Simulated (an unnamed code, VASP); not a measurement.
## Two plane-wave programs on CaPb3

```
Ca Pb
1.0
     4.92055    0.00000    0.00000
     0.00000    4.92055    0.00000
     0.00000    0.00000    4.92055
Ca Pb
1 3
Cartesian
  0.0000 0.0000 0.0000
  0.0000 2.4603 2.4603
  2.4603 0.0000 2.4603
  2.4603 2.4603 0.0000
```

Alike in both runs: functional r2SCAN; k mesh 8 × 8 × 8; occupations gaussian, width 0.1 eV; no spin polarisation.

The unnamed code relaxed the structure, and its values are those at the end. VASP's run is a single point on that final structure, the one shown.

|  | VASP | unnamed code |
| --- | --- | --- |
| version | VASP 6.6.1 | unnamed code |
| potentials or method | VASP PAW PBE potentials, release 64 (Ca_sv, Pb_d) | scalar-relativistic, plane waves, PAW |
| plane-wave cutoff (eV) | 520 | 500 |
| valence electrons in the cell | 52 | 52 |

|  | VASP | unnamed code | unnamed code less VASP |
| --- | --- | --- | --- |
| gap on the k mesh at the Fermi level (eV) | none | none | - |
| pressure (GPa) | -0.1 | -0.1 | -0.03 |

VASP's potentials were made for PBE, not for r2SCAN. A gap of «none» marks a metal or a gap that the smearing closes.

Neither program's run includes spin-orbit coupling.

Run times:

|  | unnamed code | VASP |
| --- | --- | --- |
| wall time | 16 s | not given |
| run on | 2 threads | 1 core |
| processor | Intel Xeon Platinum 8581C (Emerald Rapids) | Intel Xeon Platinum 8259CL (Skylake/Cascade Lake) |
| launch command | `dft run input.yaml --threads 2 --pin off --max-ram 5120MiB --backend cpu --events-out ev --progress --plain --runs-dir out` | `mpirun -np 1 vasp_std > vasp.out` |

Each run was timed once on a shared host, so it is rough. The unnamed code's time covers its whole relaxation, of 3 steps. The unnamed code was a development build. These times show the scale of the cost.
